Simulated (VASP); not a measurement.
# CoO (Pm-3m) in VASP: notebook

CoO is run at these levels: PBEsol; tasks: single point.

All numbers are computed with VASP 6.6.1; they aren't measurements. Logs are shortened: lines on timing, memory, paths and dates and some standing lists are left out, and cuts for length are marked.

### 1 The cell of the first run

The structure is cubic, space group Pm-3m (No. 221). Conventional cell: a = 2.558 Å, b = 2.558 Å, c = 2.558 Å, α = 90.00°, β = 90.00°, γ = 90.00°. Co (site symmetry m-3m) has 8 O at 2.22 Å and 6 Co at 2.56 Å within 2.9 Å. Within 2.9 Å of O (site symmetry m-3m) lie 8 Co at 2.22 Å and 6 O at 2.56 Å.

### 2 Single point, PBEsol, collinear spin, ferromagnetic start

INCAR

```
ALGO = Normal ; EDIFF = 1E-7
ENCUT = 520 ; GGA = PS
ISIF = 2 ; ISMEAR = 0
ISPIN = 2 ; LASPH = True
LCHARG = False ; LMAXMIX = 4
LORBIT = 11 ; LREAL = False
LWAVE = False ; MAGMOM = 3 0
NBANDS = 18 ; NELM = 150
PREC = Accurate ; SIGMA = 0.1
```

KPOINTS

```
k-points
0
Gamma
  8 8 8
```

POSCAR

```
CoO
1.0
    2.5580026086      0.0000000000      0.0000000000
    0.0000000000      2.5580026086      0.0000000000
    0.0000000000      0.0000000000      2.5580026086
Co O
1 1
Direct
    0.0000000000      0.0000000000      0.0000000000
    0.5000000000      0.5000000000      0.5000000000
```

Potentials or basis: VASP PAW PBE potentials, release 64 (Co, O).

Started as:

```console
cat potpaw_PBE.64/Co/POTCAR potpaw_PBE.64/O/POTCAR > POTCAR
mpirun -np 1 vasp_std > vasp.out
```

OUTCAR:

```text
EDIFF = 1E-7
   ENCUT = 520
   GGA = PS
   ISIF = 2
   ISMEAR = 0
   ISPIN = 2
   LASPH = True
   LORBIT = 11
   LREAL = False
   NELM = 150
   PREC = Accurate

 ion  position               nearest neighbor table
   1  0.000  0.000  0.000-   2 2.22   2 2.22   2 2.22   2 2.22   2 2.22   2 2.22   2 2.22   2 2.22

   2  0.500  0.500  0.500-   1 2.22   1 2.22   1 2.22   1 2.22   1 2.22   1 2.22   1 2.22   1 2.22

  LATTYP: Found a simple cubic cell.
 ALAT       =     2.5580026086

  Lattice vectors:

 A1 = (   2.5580026086,   0.0000000000,   0.0000000000)
 A2 = (   0.0000000000,   2.5580026086,   0.0000000000)
 A3 = (   0.0000000000,   0.0000000000,   2.5580026086)

Analysis of symmetry for initial positions (statically):
=====================================================================
 Subroutine PRICEL returns:
 Original cell was already a primitive cell.

 Routine SETGRP: Setting up the symmetry group for a
 simple cubic supercell.

 Subroutine GETGRP returns: Found 48 space group operations
 (whereof 48 operations were pure point group operations)
 out of a pool of 48 trial point group operations.

The static configuration has the point symmetry O_h .

Analysis of symmetry for dynamics (positions and initial velocities):
=====================================================================
 Subroutine PRICEL returns:
 Original cell was already a primitive cell.

 Routine SETGRP: Setting up the symmetry group for a
 simple cubic supercell.

 Subroutine GETGRP returns: Found 48 space group operations
 (whereof 48 operations were pure point group operations)
 out of a pool of 48 trial point group operations.

The dynamic configuration has the point symmetry O_h .

Analysis of structural, dynamic, and magnetic symmetry:
=====================================================================
 Subroutine PRICEL returns:
 Original cell was already a primitive cell.

 Routine SETGRP: Setting up the symmetry group for a
 simple cubic supercell.

 Subroutine GETGRP returns: Found 48 space group operations
 (whereof 48 operations were pure point group operations)
 out of a pool of 48 trial point group operations.

The overall configuration has the point symmetry O_h .

 Subroutine INISYM returns: Found 48 space group operations
 (whereof 48 operations are pure point group operations),
 and found     1 'primitive' translations

[... 116 lines left out ...]
  Fermi-wavevector in a.u.,A,eV,Ry     =   1.578353  2.982656 33.894829  2.491200
  Thomas-Fermi vector in A             =   2.678897
   LORBIT       =     11    0 simple, 1 ext, 2 COOP (PROOUT), +10 PAW based schemes
   GGA     = PS    functional components
   LHFCALC =     F    Hartree Fock is set to
   AEXX    =    0.0000 exact exchange contribution
   IVDW    =     0    specifies the selected vdW correction
   LEPSILON=     F    determine dielectric tensor
   LRPA    =     F    only Hartree local field effects (RPA)
 spin polarized calculation
 Gauss-broadening in eV      SIGMA  =   0.10
  energy-cutoff  :      520.00
  volume of cell :       16.74
 maximum number of plane-waves:       468
 NGX is ok and might be reduce to    20
   NGX =  9   NGY =  9   NGZ =  9

 number of electron      15.0000020 magnetization       2.9988679

 Free energy of the ion-electron system (eV)
  ---------------------------------------------------
  ext. energy  EPLUGINS =         0.00000000
  ---------------------------------------------------
  free energy    TOTEN  =       -13.40516357 eV

  energy without entropy =      -13.39446540  energy(sigma->0) =      -13.39981448

 E-fermi :   9.5169     XC(G=0): -13.6287

 val. band max:        9.5054031555   @ k =   0.3750   0.3750   0.2500
 cond. band min:       9.5183258844   @ k =   0.3750   0.1250   0.1250
 fundamental gap:      0.0129227290
 Fermi energy:         9.5168508418

 spin component 1

 k-point     1 :       0.0000    0.0000    0.0000
  band No.  band energies     occupation
      1     -11.4105      1.00000
      2       4.9544      1.00000
      3       4.9544      1.00000
      4       6.4710      1.00000
      5       6.4710      1.00000
      6       6.4710      1.00000
[... 493 lines left out ...]
     17      39.7175      0.00000
     18      40.0013      0.00000

 [... further k-points ...]

 spin component 2

 k-point     1 :       0.0000    0.0000    0.0000
  band No.  band energies     occupation
      1     -10.6975      1.00000
      2       6.8049      1.00000
      3       6.8049      1.00000
      4       7.3294      1.00000
      5       7.3294      1.00000
      6       7.3294      1.00000
[... 493 lines left out ...]
     17      40.1209      0.00000
     18      40.3478      0.00000

 [... further k-points ...]

------------------------ aborting loop because EDIFF is reached ----------------------------------------

  FORCE on cell =-STRESS in cart. coord.  units (eV):
  Direction    XX          YY          ZZ          XY          YZ          ZX
  --------------------------------------------------------------------------------------
  -------------------------------------------------------------------------------------
  Total        0.3906603      0.3906603      0.3906603      0.0000000      0.0000000     -0.0000000
  in kB       37.3944321     37.3944321     37.3944321      0.0000000      0.0000000     -0.0000000
  external PRESSURE =      37.3944321 kB  Pullay stress =       0.0000000 kB

 VOLUME and BASIS-vectors are now :
 -----------------------------------------------------------------------------
  energy-cutoff  :      520.00
  volume of cell :       16.74
      direct lattice vectors                 reciprocal lattice vectors
     2.558002609  0.000000000  0.000000000     0.390930016  0.000000000  0.000000000
     0.000000000  2.558002609  0.000000000     0.000000000  0.390930016  0.000000000
     0.000000000  0.000000000  2.558002609     0.000000000  0.000000000  0.390930016

 POSITION                                       TOTAL-FORCE (eV/Angst)
 -----------------------------------------------------------------------------------
      0.00000      0.00000      0.00000         0.000000      0.000000      0.000000
      1.27900      1.27900      1.27900         0.000000      0.000000      0.000000
 -----------------------------------------------------------------------------------
    total drift:                                0.000000      0.000000      0.000000

  FREE ENERGIE OF THE ION-ELECTRON SYSTEM (eV)
  ---------------------------------------------------
  free  energy   TOTEN  =       -13.4051635674 eV

  energy  without entropy=      -13.3944653998  energy(sigma->0) =      -13.39981448

 total charge

# of ion       s       p       d       tot
------------------------------------------
    1        0.319   0.402   7.210   7.931
    2        1.578   3.355   0.000   4.933
--------------------------------------------------
tot          1.896   3.757   7.210  12.864

 magnetization (x)

# of ion       s       p       d       tot
------------------------------------------
    1       -0.002   0.004   2.475   2.478
    2        0.021   0.442   0.000   0.463
--------------------------------------------------
tot          0.019   0.446   2.475   2.940
```

stdout:

```text
POSCAR found type information on POSCAR CoO
 POSCAR found :  2 types and       2 ions
 scaLAPACK will be used
 -----------------------------------------------------------------------------
|                                                                             |
|                                                                             |
|     You enforced a specific xc type in the INCAR file but a different       |
|     I HOPE YOU KNOW WHAT YOU ARE DOING!                                     |
|                                                                             |
 -----------------------------------------------------------------------------

 LDA part: xc-table for (Slater+PW92), standard interpolation
 POSCAR, INCAR and KPOINTS ok, starting setup
 FFT: planning ... GRIDC
 FFT: planning ... GRID_SOFT
 FFT: planning ... GRID
 WAVECAR not read
 entering main loop
```

Wall time 22 s (1 thread of Intel Xeon 6975P-C (Granite Rapids), shared host); peak memory 0.14 GiB.

What came out:

```yaml
Free_energy: -13.4052 eV
Pressure: 3.7 GPa
Band_gap_on_the_k_mesh: zero (filled and empty bands overlap)
Net_moment: 3.00 μB per cell
Site_moments: Co +2.48; O +0.46 μB
Valence_electrons_inside_the_program's_atomic_spheres: Co 7.93; O 4.93
```

Levels at points of the mesh, in eV from the Fermi level:
Spin up:
| k point | band 5 | band 6 | band 7 | band 8 | band 9 | band 10 | band 11 | band 12 | band 13 | band 14 |
| --- | --- | --- | --- | --- | --- | --- | --- | --- | --- | --- |
| (0.00, 0.00, 0.00) | -3.05 | -3.05 | -2.41 | -2.41 | -2.41 | 1.12 | 15.72 | 15.72 | 20.86 | 20.86 |
| (0.50, 0.00, 0.00) | -4.18 | -2.32 | -1.57 | -0.19 | -0.19 | 6.51 | 8.62 | 16.42 | 18.17 | 18.17 |
| (0.50, 0.50, 0.00) | -3.06 | -3.06 | -3.06 | -2.05 | -1.53 | 6.00 | 11.64 | 11.64 | 17.28 | 25.17 |
| (0.50, 0.50, 0.50) | -1.49 | -1.49 | -0.13 | -0.13 | -0.13 | 6.80 | 6.80 | 6.80 | 15.72 | 22.55 |
Spin down:
| k point | band 2 | band 3 | band 4 | band 5 | band 6 | band 7 | band 8 | band 9 | band 10 | band 11 |
| --- | --- | --- | --- | --- | --- | --- | --- | --- | --- | --- |
| (0.00, 0.00, 0.00) | -2.71 | -2.71 | -2.19 | -2.19 | -2.19 | 0.46 | 0.46 | 0.46 | 1.85 | 16.35 |
| (0.50, 0.00, 0.00) | -8.70 | -3.23 | -3.23 | -2.21 | 0.57 | 0.66 | 1.93 | 1.93 | 7.04 | 9.68 |
| (0.50, 0.50, 0.00) | -6.16 | -6.16 | -2.28 | -1.13 | -0.47 | -0.35 | -0.35 | 0.88 | 7.12 | 12.37 |
| (0.50, 0.50, 0.50) | -6.71 | -6.71 | -6.71 | 0.93 | 0.93 | 2.26 | 2.26 | 2.26 | 7.20 | 7.20 |

Caveat: the PAW data sets were made with another functional, which shifts forces and pressure a little; a cell with one magnetic atom can't hold antiferromagnetic order, which such compounds often take; semilocal functionals often make such compounds metallic where correlation or magnetic order opens a gap, which also shifts bond lengths. With open d or f shells a metallic result of PBEsol can be an artefact of self-interaction; +U or a hybrid may open a gap.

### 3 Single point, PBEsol

This run uses another cell than the first one, of 8.51 Å³/atom, 1.017 times its volume.

INCAR

```
SYSTEM = CoO
ALGO = Normal
EDIFF = 1E-7
ENCUT = 520
GGA = PS
ISIF = 2
ISMEAR = 0
LASPH = .TRUE.
LCHARG = .TRUE.
LELF = .TRUE.
LREAL = .FALSE.
LVHAR = .TRUE.
LWAVE = .FALSE.
NBANDS = 14
NELM = 80
PREC = Accurate
SIGMA = 0.1
```

KPOINTS

```
k-points
0
G
  16 16 16
  0 0 0
```

POSCAR

```
CoO
1.0
    2.5724609762      0.0000000000      0.0000000000
    0.0000000000      2.5724609762      0.0000000000
    0.0000000000      0.0000000000      2.5724609762
Co O
1 1
Direct
    0.0000000000      0.0000000000      0.0000000000
    0.5000000000      0.5000000000      0.5000000000
```

Potentials or basis: VASP PAW PBE potentials, release 64 (Co, O).

Started as:

```console
cat potpaw_PBE.64/Co/POTCAR potpaw_PBE.64/O/POTCAR > POTCAR
mpirun -np 1 vasp_std > vasp.out
```

OUTCAR:

```text
SYSTEM = CoO
   EDIFF = 1E-7
   ENCUT = 520
   GGA = PS
   ISIF = 2
   ISMEAR = 0
   LASPH = .TRUE.
   LREAL = .FALSE.
   NELM = 80
   PREC = Accurate

 ion  position               nearest neighbor table
   1  0.000  0.000  0.000-   2 2.23   2 2.23   2 2.23   2 2.23   2 2.23   2 2.23   2 2.23   2 2.23

   2  0.500  0.500  0.500-   1 2.23   1 2.23   1 2.23   1 2.23   1 2.23   1 2.23   1 2.23   1 2.23

  LATTYP: Found a simple cubic cell.
 ALAT       =     2.5724609762

  Lattice vectors:

 A1 = (   2.5724609762,   0.0000000000,   0.0000000000)
 A2 = (   0.0000000000,   2.5724609762,   0.0000000000)
 A3 = (   0.0000000000,   0.0000000000,   2.5724609762)

Analysis of symmetry for initial positions (statically):
=====================================================================
 Subroutine PRICEL returns:
 Original cell was already a primitive cell.

 Routine SETGRP: Setting up the symmetry group for a
 simple cubic supercell.

 Subroutine GETGRP returns: Found 48 space group operations
 (whereof 48 operations were pure point group operations)
 out of a pool of 48 trial point group operations.

The static configuration has the point symmetry O_h .

Analysis of symmetry for dynamics (positions and initial velocities):
=====================================================================
 Subroutine PRICEL returns:
 Original cell was already a primitive cell.

 Routine SETGRP: Setting up the symmetry group for a
 simple cubic supercell.

 Subroutine GETGRP returns: Found 48 space group operations
 (whereof 48 operations were pure point group operations)
 out of a pool of 48 trial point group operations.

The dynamic configuration has the point symmetry O_h .

 Subroutine INISYM returns: Found 48 space group operations
 (whereof 48 operations are pure point group operations),
 and found     1 'primitive' translations

----------------------------------------------------------------------------------------

                                     Primitive cell

  volume of cell :      17.0234

  direct lattice vectors                    reciprocal lattice vectors
[... 115 lines left out ...]
   IVDW    =     0    specifies the selected vdW correction
   LEPSILON=     F    determine dielectric tensor
   LRPA    =     F    only Hartree local field effects (RPA)
 non-spin polarized calculation
 Gauss-broadening in eV      SIGMA  =   0.10
  energy-cutoff  :      520.00
  volume of cell :       17.02
 maximum number of plane-waves:       480
 NGX is ok and might be reduce to    20
   NGX =  9   NGY =  9   NGZ =  9

 number of electron      15.0000019 magnetization

 Free energy of the ion-electron system (eV)
  ---------------------------------------------------
  ext. energy  EPLUGINS =         0.00000000
  ---------------------------------------------------
  free energy    TOTEN  =       -12.96658120 eV

  energy without entropy =      -12.94519041  energy(sigma->0) =      -12.95588581

 E-fermi :   9.1140     XC(G=0): -13.5663

 val. band max:        9.1052771317   @ k =   0.5000   0.4375   0.3125
 cond. band min:       9.1166874164   @ k =   0.1875   0.0000   0.0000
 fundamental gap:      0.0114102847
 Fermi energy:         9.1140409759

 k-point     1 :       0.0000    0.0000    0.0000
  band No.  band energies     occupation
      1     -11.7000      2.00000
      2       6.0389      2.00000
      3       6.0389      2.00000
      4       6.0389      2.00000
      5       6.0616      2.00000
      6       6.0616      2.00000
      7       8.6762      2.00000
      8       8.6762      2.00000
      9       8.6762      2.00000
     10      10.4649      0.00000
     11      25.1992      0.00000
     12      25.1992      0.00000
     13      30.1569      0.00000
     14      30.1569      0.00000
[... 377 lines left out ...]
      1     -10.2296      2.00000
      2       0.3965      2.00000
      3       4.7142      2.00000
      4       5.2638      2.00000
      5       6.6316      2.00000
      6       8.6455      2.00000
      7       9.0680      1.48476
      8       9.4227      0.00001
      9       9.7819      0.00000
     10      16.6467      0.00000
     11      17.6071      0.00000
     12      25.7918      0.00000
     13      26.1065      0.00000
     14      28.1368      0.00000

 [... further k-points ...]
[... 5 lines left out ...]
  --------------------------------------------------------------------------------------
  -------------------------------------------------------------------------------------
  Total       -1.6761434     -1.6761434     -1.6761434     -0.0000000      0.0000000     -0.0000000
  in kB     -157.7521839   -157.7521839   -157.7521839     -0.0000000      0.0000000     -0.0000000
  external PRESSURE =    -157.7521839 kB  Pullay stress =       0.0000000 kB

 VOLUME and BASIS-vectors are now :
 -----------------------------------------------------------------------------
  energy-cutoff  :      520.00
  volume of cell :       17.02
      direct lattice vectors                 reciprocal lattice vectors
     2.572460976  0.000000000  0.000000000     0.388732816  0.000000000  0.000000000
     0.000000000  2.572460976  0.000000000     0.000000000  0.388732816  0.000000000
     0.000000000  0.000000000  2.572460976     0.000000000  0.000000000  0.388732816

 POSITION                                       TOTAL-FORCE (eV/Angst)
 -----------------------------------------------------------------------------------
      0.00000      0.00000      0.00000         0.000000      0.000000      0.000000
      1.28623      1.28623      1.28623         0.000000      0.000000      0.000000
 -----------------------------------------------------------------------------------
    total drift:                                0.000000      0.000000      0.000000

  FREE ENERGIE OF THE ION-ELECTRON SYSTEM (eV)
  ---------------------------------------------------
  free  energy   TOTEN  =       -12.9665811993 eV

  energy  without entropy=      -12.9451904112  energy(sigma->0) =      -12.95588581
```

stdout:

```text
POSCAR found type information on POSCAR CoO
 POSCAR found :  2 types and       2 ions
 scaLAPACK will be used
 -----------------------------------------------------------------------------
|                                                                             |
|                                                                             |
|     You enforced a specific xc type in the INCAR file but a different       |
|     I HOPE YOU KNOW WHAT YOU ARE DOING!                                     |
|                                                                             |
 -----------------------------------------------------------------------------

 LDA part: xc-table for (Slater+PW92), standard interpolation
 POSCAR, INCAR and KPOINTS ok, starting setup
 FFT: planning ... GRIDC
 FFT: planning ... GRID_SOFT
 FFT: planning ... GRID
 WAVECAR not read
 entering main loop
```

Run time: 27 s. Hardware: 1 thread of Intel Xeon 6975P-C (Granite Rapids), shared host; peak memory 0.15 GiB.

What came out:

```yaml
Free_energy: -12.9666 eV
Pressure: -15.8 GPa
```

Caveat: the PAW data sets were made with another functional, which shifts forces and pressure a little; an odd number of electrons without spin polarisation forces a metal; a magnetic or distorted state may lie lower; the run has no spin polarisation; semilocal functionals often make such compounds metallic where correlation or magnetic order opens a gap, which also shifts bond lengths. Spin polarisation is off, so any magnetic state and its effect on volume and gap are missing.

### 4 Single point, PBEsol, collinear spin, zero start

This run uses another cell than the first one, of 8.51 Å³/atom, 1.017 times its volume.

INCAR

```
PREC = Accurate ; ENCUT = 520
EDIFF = 1E-6 ; ISMEAR = 0
SIGMA = 0.1 ; LREAL = F
LASPH = T ; NELM = 150
ALGO = Normal ; ISIF = 2
LWAVE = F ; LCHARG = T
ISPIN = 2 ; MAGMOM = 0 0
LORBIT = 11 ; NUPDOWN = 0.0
LMAXMIX = 4 ; GGA = PS
LELF = T ; LVHAR = T
NBANDS = 18
```

KPOINTS

```
regular mesh
0
Gamma
  16 16 16
```

POSCAR is that of step 3.

Started as:

```console
cat potpaw_PBE.64/Co/POTCAR potpaw_PBE.64/O/POTCAR > POTCAR
mpirun -np 1 vasp_std > vasp.out
```

It took 71 s on 1 thread of Intel Xeon 6975P-C (Granite Rapids), shared host; peak memory 0.19 GiB.

The run converged. Its results:

```yaml
Free_energy: -12.9666 eV
Pressure: -15.8 GPa
Net_moment: 0.00 μB per cell
Valence_electrons_inside_the_program's_atomic_spheres: Co 8.00; O 4.85
```

Caveat: the PAW data sets were made with another functional, which shifts forces and pressure a little; the total moment is fixed, so each spin has its own Fermi level.

[end of part 1 of 2]
